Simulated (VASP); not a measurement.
# CoTe2Rh (P-3m1) in VASP: single point with LDA

Aim: the single point of CoTe2Rh with LDA.

Everything below comes from runs of VASP 6.6.1. Logs are shortened: lines on timing, memory, paths and dates and some standing lists are left out, and cuts for length are marked.

## Step 1: The cell of the first run

Symmetry: P-3m1, No. 164, trigonal system. The conventional cell has a = 3.908 Å, b = 3.908 Å, c = 5.370 Å, α = 90.00°, β = 90.00°, γ = 120.00°. Within 3.4 Å of Co (site symmetry -3m) lie 6 Te at 2.58 Å and 2 Rh at 2.69 Å. Within 3.4 Å of Te (site symmetry 3m) lie 3 Co at 2.58 Å and 3 Rh at 2.67 Å and 3 Te at 3.37 Å. Rh (site symmetry -3m) has 6 Te at 2.67 Å and 2 Co at 2.69 Å within 3.5 Å.

## Step 2: Single point, LDA

INCAR

```
PREC     = Accurate       # precision mode
ENCUT    = 520            # plane-wave cutoff, eV
EDIFF    = 1E-6           # SCF threshold, eV
ISMEAR   = -1             # smearing method
SIGMA    = 0.15           # smearing width, eV
LREAL    = False          # projectors in reciprocal space
LASPH    = True           # aspherical terms in the spheres
NELM     = 60             # most SCF steps
ALGO     = Normal         # electronic algorithm
ISIF     = 2              # what is computed and relaxed
LWAVE    = False          # write WAVECAR
LCHARG   = True           # write CHGCAR
LELF     = True           # ELF
LVHAR    = True         
NBANDS   = 26             # bands
```

KPOINTS

```
Automatic mesh
0
Gamma
  12 12 8
```

POSCAR

```
CoTe2Rh
1.0
    3.9079365251      0.0000000000      0.0000000000
   -1.9539682625      3.3843723071      0.0000000000
    0.0000000000      0.0000000000      5.3702582855
Co Te Rh
1 2 1
Direct
    0.0000000000      0.0000000000      0.0000000000
    0.3333333333      0.6666666667      0.2330753569
    0.6666666667      0.3333333333      0.7669246431
    0.0000000000      0.0000000000      0.5000000000
```

Potentials or basis: VASP PAW LDA potentials, release 64 (Co, Te, Rh_pv).

On the command line:

```
$ cat potpaw_LDA.64/Co/POTCAR potpaw_LDA.64/Te/POTCAR potpaw_LDA.64/Rh_pv/POTCAR > POTCAR
$ mpirun -np 1 vasp_std > vasp.out
```

OUTCAR:

```text
PREC = Accurate
   ENCUT = 520
   EDIFF = 1E-6
   ISMEAR = -1
   LREAL = False
   LASPH = True
   NELM = 60
   ISIF = 2

 ion  position               nearest neighbor table
   1  0.000  0.000  0.000-   2 2.58   3 2.58   2 2.58   3 2.58   3 2.58   2 2.58   4 2.69   4 2.69

   2  0.333  0.667  0.233-   1 2.58   1 2.58   1 2.58   4 2.67   4 2.67   4 2.67   3 3.37   3 3.37
                             3 3.37   3 3.65   3 3.65   3 3.65
   3  0.667  0.333  0.767-   1 2.58   1 2.58   1 2.58   4 2.67   4 2.67   4 2.67   2 3.37   2 3.37
                             2 3.37   2 3.65   2 3.65   2 3.65
   4  0.000  0.000  0.500-   2 2.67   3 2.67   2 2.67   3 2.67   3 2.67   2 2.67   1 2.69   1 2.69

  LATTYP: Found a hexagonal cell.
 ALAT       =     3.9079365251
 C/A-ratio  =     1.3741928128

  Lattice vectors:

 A1 = (   3.9079365251,   0.0000000000,   0.0000000000)
 A2 = (  -1.9539682625,   3.3843723071,   0.0000000000)
 A3 = (   0.0000000000,   0.0000000000,   5.3702582855)

Analysis of symmetry for initial positions (statically):
=====================================================================
 Subroutine PRICEL returns:
 Original cell was already a primitive cell.

 Routine SETGRP: Setting up the symmetry group for a
 hexagonal supercell.

 Subroutine GETGRP returns: Found 12 space group operations
 (whereof 12 operations were pure point group operations)
 out of a pool of 24 trial point group operations.

The static configuration has the point symmetry D_3d.

Analysis of symmetry for dynamics (positions and initial velocities):
=====================================================================
 Subroutine PRICEL returns:
 Original cell was already a primitive cell.

 Routine SETGRP: Setting up the symmetry group for a
 hexagonal supercell.

 Subroutine GETGRP returns: Found 12 space group operations
 (whereof 12 operations were pure point group operations)
 out of a pool of 24 trial point group operations.

The dynamic configuration has the point symmetry D_3d.

 Subroutine INISYM returns: Found 12 space group operations
 (whereof 12 operations are pure point group operations),
 and found     1 'primitive' translations

----------------------------------------------------------------------------------------

                                     Primitive cell

  volume of cell :      71.0266

  direct lattice vectors                    reciprocal lattice vectors
     3.907936525  0.000000000  0.000000000     0.255889520  0.147737883  0.000000000
    -1.953968263  3.384372307  0.000000000     0.000000000  0.295475766  0.000000000
     0.000000000  0.000000000  5.370258286     0.000000000  0.000000000  0.186210783

  length of vectors
     3.907936525  3.907936525  5.370258286     0.295475766  0.295475766  0.186210783

  position of ions in fractional coordinates (direct lattice)
     0.000000000  0.000000000  0.000000000
     0.333333333  0.666666667  0.233075357
     0.666666667  0.333333333  0.766924643
     0.000000000  0.000000000  0.500000000

  ion indices of the primitive-cell ions
   primitive index   ion index
                 1           1
                 2           2
                 3           3
                 4           4

----------------------------------------------------------------------------------------

 KPOINTS: Automatic mesh

Automatic generation of k-mesh.
 Grid dimensions read from file:
 generate k-points for:   12   12    8

 Generating k-lattice:

  Cartesian coordinates                     Fractional coordinates (reciprocal lattice)
     0.021324127  0.012311490  0.000000000     0.083333333  0.000000000  0.000000000
     0.000000000  0.024622981  0.000000000     0.000000000  0.083333333  0.000000000
     0.000000000  0.000000000  0.023276348     0.000000000  0.000000000  0.125000000

  Length of vectors
     0.024622981  0.024622981  0.023276348

  Shift w.r.t. Gamma in fractional coordinates (k-lattice)
     0.000000000  0.000000000  0.000000000

 Subroutine IBZKPT returns following result:
 ===========================================

 Found    131 irreducible k-points:

 Following reciprocal coordinates:
            Coordinates               Weight
  0.000000  0.000000  0.000000      1.000000
  0.083333  0.000000  0.000000      6.000000
  0.166667  0.000000  0.000000      6.000000
  0.250000  0.000000  0.000000      6.000000
  0.333333 -0.000000  0.000000      6.000000
  0.416667  0.000000  0.000000      6.000000
[... 16 lines left out ...]
  0.166667  0.000000  0.125000      6.000000
  0.000000  0.166667  0.125000      6.000000
 [... further k-points ...]
   k-points           NKPTS =    131   k-points in BZ     NKDIM =    131   number of bands    NBANDS=     26
   number of dos      NEDOS =    301   number of ions     NIONS =      4
   total plane-waves  NPLWV =  36000
   dimension x,y,z NGX =    30 NGY =   30 NGZ =   40
   dimension x,y,z NGXF=    60 NGYF=   60 NGZF=   80
   ions per type =               1   2   1
   NGX,Y,Z   is equivalent  to a cutoff of  12.76, 12.76, 12.38 a.u.
   NGXF,Y,Z  is equivalent  to a cutoff of  25.52, 25.52, 24.77 a.u.
 SYSTEM =  unknown system
   PREC   = accura    normal or accurate (medium, high low for compatibility)
   ISTART =      0    job   : 0-new  1-cont  2-samecut
   ICHARG =      2    charge: 1-file 2-atom 10-const
   ISPIN  =      1    spin polarized calculation?
   LNONCOLLINEAR =      F non collinear calculations
   LSORBIT =      F    spin-orbit coupling
   LASPH  =      T    aspherical Exc in radial PAW
   ENCUT  =  520.0 eV  38.22 Ry    6.18 a.u.   7.27  7.27  9.99*2*pi/ulx,y,z
   NELM   =     60;   NELMIN=  2; NELMDL= -5     # of ELM steps
   EDIFF  = 0.1E-05   stopping-criterion for ELM
   LREAL  =      F    real-space projection
[... 7 lines left out ...]
   TEBEG  =    0.0;   TEEND  =   0.0 temperature during run
   PSTRESS=    0.0 pullay stress
   NELECT =      36.0000    total number of electrons
   NUPDOWN=      -1.0000    fix difference up-down
   EMIN   =  10.00;   EMAX   =-10.00  energy-range for DOS
   EFERMI =   0.00;   METHOD = LEGACY
   ISMEAR =    -1;   SIGMA  =   0.15  broadening in eV -4-tet -1-fermi 0-gaus
   EFERMI_NEDOS =   21; number of points for ismear=-14 and -15
   IALGO  =     38    algorithm
   IMIX   =      4    mixing-type and parameters
     AMIX     =   0.40;   BMIX     =  1.00
     AMIX_MAG =   1.60;   BMIX_MAG =  1.00
  volume/ion in A,a.u.               =      17.76       119.83
  Fermi-wavevector in a.u.,A,eV,Ry     =   1.305275  2.466612 23.180833  1.703743
  Thomas-Fermi vector in A             =   2.436155
   LORBIT       =      0    0 simple, 1 ext, 2 COOP (PROOUT), +10 PAW based schemes
   GGA     = CA    functional components
   LHFCALC =     F    Hartree Fock is set to
   AEXX    =    0.0000 exact exchange contribution
   IVDW    =     0    specifies the selected vdW correction
   LEPSILON=     F    determine dielectric tensor
   LRPA    =     F    only Hartree local field effects (RPA)
 non-spin polarized calculation
  energy-cutoff  :      520.00
  volume of cell :       71.03
 maximum number of plane-waves:      1945
 NGX is ok and might be reduce to    30

 number of electron      35.9999994 magnetization

 Free energy of the ion-electron system (eV)
  ---------------------------------------------------
  ext. energy  EPLUGINS =         0.00000000
  ---------------------------------------------------
  free energy    TOTEN  =       -25.52945715 eV

  energy without entropy =      -25.31697649  energy(sigma->0) =      -25.42321682

 E-fermi :  11.0522     XC(G=0): -12.0381

 val. band max:       11.0509071125   @ k =  -0.1667   0.4167   0.3750
 cond. band min:      11.0594419760   @ k =   0.4167   0.0833   0.1250
 fundamental gap:      0.0085348636
 Fermi energy:        11.0522191968

 k-point     1 :       0.0000    0.0000    0.0000
  band No.  band energies     occupation
      1     -35.1996      2.00000
      2     -35.1036      2.00000
      3     -35.1036      2.00000
      4      -3.6736      2.00000
      5      -0.3962      2.00000
      6       3.6421      2.00000
[... 18 lines left out ...]
     25      16.2620      0.00000
     26      19.6540      0.00000

 k-point     2 :       0.0833    0.0000    0.0000
  band No.  band energies     occupation
      1     -35.1994      2.00000
      2     -35.1043      2.00000
      3     -35.1037      2.00000
      4      -3.5936      2.00000
      5      -0.4145      2.00000
      6       3.7414      2.00000
[... 18 lines left out ...]
     25      16.6136      0.00000
     26      18.7889      0.00000

 k-point     3 :       0.1667    0.0000    0.0000
  band No.  band energies     occupation
      1     -35.1990      2.00000
      2     -35.1063      2.00000
      3     -35.1042      2.00000
      4      -3.3586      2.00000
      5      -0.4712      2.00000
      6       4.0315      2.00000
[... 18 lines left out ...]
     25      17.4660      0.00000
     26      17.7320      0.00000

 k-point     4 :       0.2500    0.0000    0.0000
  band No.  band energies     occupation
      1     -35.1984      2.00000
      2     -35.1091      2.00000
      3     -35.1048      2.00000
      4      -2.9853      2.00000
      5      -0.5738      2.00000
      6       4.4847      2.00000
[... 18 lines left out ...]
     25      17.3111      0.00000
     26      17.7162      0.00000
[... 496 lines left out ...]
      1     -35.1995      2.00000
      2     -35.1043      2.00000
      3     -35.1037      2.00000
      4      -3.5221      2.00000
      5      -0.6471      2.00000
      6       4.0445      2.00000
[... 18 lines left out ...]
     25      16.8109      0.00000
     26      18.3224      0.00000

 k-point    23 :       0.1667    0.0000    0.1250
  band No.  band energies     occupation
      1     -35.1991      2.00000
      2     -35.1064      2.00000
      3     -35.1042      2.00000
      4      -3.2927      2.00000
      5      -0.6481      2.00000
      6       4.1900      2.00000
[... 18 lines left out ...]
     25      17.4933      0.00000
     26      18.4181      0.00000

 k-point    24 :       0.0000    0.1667    0.1250
  band No.  band energies     occupation
      1     -35.1991      2.00000
      2     -35.1064      2.00000
      3     -35.1042      2.00000
      4      -3.2886      2.00000
      5      -0.6667      2.00000
      6       4.2287      2.00000
[... 18 lines left out ...]
     25      17.3630      0.00000
     26      18.0593      0.00000

 [... further k-points ...]
[... 5 lines left out ...]
  --------------------------------------------------------------------------------------
  -------------------------------------------------------------------------------------
  Total        0.0331160      0.0331160      0.0710703      0.0000000      0.0000000      0.0000000
  in kB        0.7470125      0.7470125      1.6031630      0.0000000      0.0000000      0.0000000
  external PRESSURE =       1.0323960 kB  Pullay stress =       0.0000000 kB

 VOLUME and BASIS-vectors are now :
 -----------------------------------------------------------------------------
  energy-cutoff  :      520.00
  volume of cell :       71.03
      direct lattice vectors                 reciprocal lattice vectors
     3.907936525  0.000000000  0.000000000     0.255889520  0.147737883  0.000000000
    -1.953968263  3.384372307  0.000000000     0.000000000  0.295475766  0.000000000
     0.000000000  0.000000000  5.370258286     0.000000000  0.000000000  0.186210783

 POSITION                                       TOTAL-FORCE (eV/Angst)
 -----------------------------------------------------------------------------------
      0.00000      0.00000      0.00000        -0.000000      0.000000      0.000000
     -0.00000      2.25625      1.25167         0.000000      0.000000     -0.003352
      1.95397      1.12812      4.11858         0.000000     -0.000000      0.003352
      0.00000      0.00000      2.68513        -0.000000      0.000000      0.000000
 -----------------------------------------------------------------------------------
    total drift:                                0.000000     -0.000000      0.000000

  FREE ENERGIE OF THE ION-ELECTRON SYSTEM (eV)
  ---------------------------------------------------
  free  energy   TOTEN  =       -25.5294571535 eV

  energy  without entropy=      -25.3169764889  energy(sigma->0) =      -25.42321682
```

It took 4.9 min on 1 thread of Intel Xeon 8481C, shared host; peak memory 0.36 GiB.

What came out:

| Property | Result |
| --- | --- |
| Free energy | -25.5295 eV |
| Pressure | 0.1 GPa |
| Largest force | 0.003 eV/Å |
| Band gap on the k mesh | zero (bands 18 and 19 overlap by 2.21 eV) |

Forces in eV/Å, atoms in the order of the input:
```
Co   0.000  0.000  0.000
Te   0.000  0.000 -0.003
Te   0.000  0.000  0.003
Rh   0.000  0.000  0.000
```

Caveat: spin-orbit coupling is left out, which moves the levels of the heavy elements; the run has no spin polarisation. Spin polarisation is off, so any magnetic state and its effect on volume and gap are missing.
